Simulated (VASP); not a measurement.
Input of a VASP 6.6.1 run:

File INCAR:

```
PREC = Accurate ; ENCUT = 520
EDIFF = 1E-6 ; ISMEAR = -1
SIGMA = 0.01 ; LREAL = Auto
LASPH = T ; NELM = 120
ALGO = Normal ; ISIF = 2
LWAVE = F ; LCHARG = F
GGA = PE ; NBANDS = 89
GGA_COMPAT = F
```

File KPOINTS:

```
regular mesh
0
Gamma
  1 1 1
```

The input POSCAR:

```
Mg16O17
1.0
   -4.2543812300      4.2543812300      4.2543812300
    4.2543812300     -4.2543812300      4.2543812300
    4.2543812300      4.2543812300     -4.2543812300
Mg O
16 17
Direct
   -0.0066514961     -0.0070285192     -0.0058654828
    0.0006767142      0.2534705852      0.7547660462
   -0.0055708454      0.5068329290      0.5079692870
    0.0007569843      0.7534046261      0.2542583613
    0.2589794944      0.0095171302      0.7569168878
    0.2347686881      0.2435188442      0.4984493362
    0.2350568616      0.4972484565      0.2447850683
    0.2587733540      0.7556961462      0.0106064778
    0.4929206826     -0.0007465245      0.5007871615
    0.4993884857      0.2593800227      0.2604424569
    0.4929009383      0.4996859438      0.0004738644
    0.5001688577      0.7466287877      0.7476601950
    0.7468819385      0.0072251400      0.2474517311
    0.7470462397      0.2465481919      0.0083063783
    0.7463283914      0.4732869226      0.7785060438
    0.7471389676      0.7779323998      0.4744856868
    0.0011021579      0.0065582980      0.5023211096
   -0.0087870593      0.2490919226      0.2501979589
    0.0009748774      0.5012712507      0.0075220104
    0.0493235064      0.7778057069      0.7786836254
    0.2468697428      0.0003526952      0.2540001569
    0.2469285057      0.2530308033      0.0017369153
    0.2468099221      0.5003190558      0.7542740828
    0.2468980665      0.7530601577      0.5014391952
    0.5025743779      0.0045904443      0.0057191631
    0.4924846615      0.2468971263      0.7533455106
    0.4447656187      0.4757281707      0.4772627064
    0.4924516367      0.7519327317      0.2482014288
    0.7470026376      0.0104122075      0.7525135447
    0.7466408928      0.2437524857      0.5033138509
    0.7467863899      0.5023318044      0.2449531304
    0.7468598436      0.7514276054      0.0114540746
    0.7474059865      0.6283480148      0.6291215703
```

Potentials or basis: VASP PAW PBE potentials, release 64 (Mg, O).

The run is started by

```sh
$ cat potpaw_PBE.64/Mg/POTCAR potpaw_PBE.64/O/POTCAR > POTCAR
$ mpirun -np 1 vasp_gam > vasp.out
```

(1) What does it give for the band gap on the k mesh?

(2) Predict the largest force.

(3) Predict the pressure.

Answers

(1) 3.18 eV.

(2) 0.052 eV/Å.

(3) 6.0 GPa.

Caveat: the k points lie up to 1.04 Å⁻¹ apart.

The PBE single point behind this (33 atoms in its input) took 54 s of wall time on one MPI rank of Intel Xeon 8481C. The host was shared, so the time is rough.
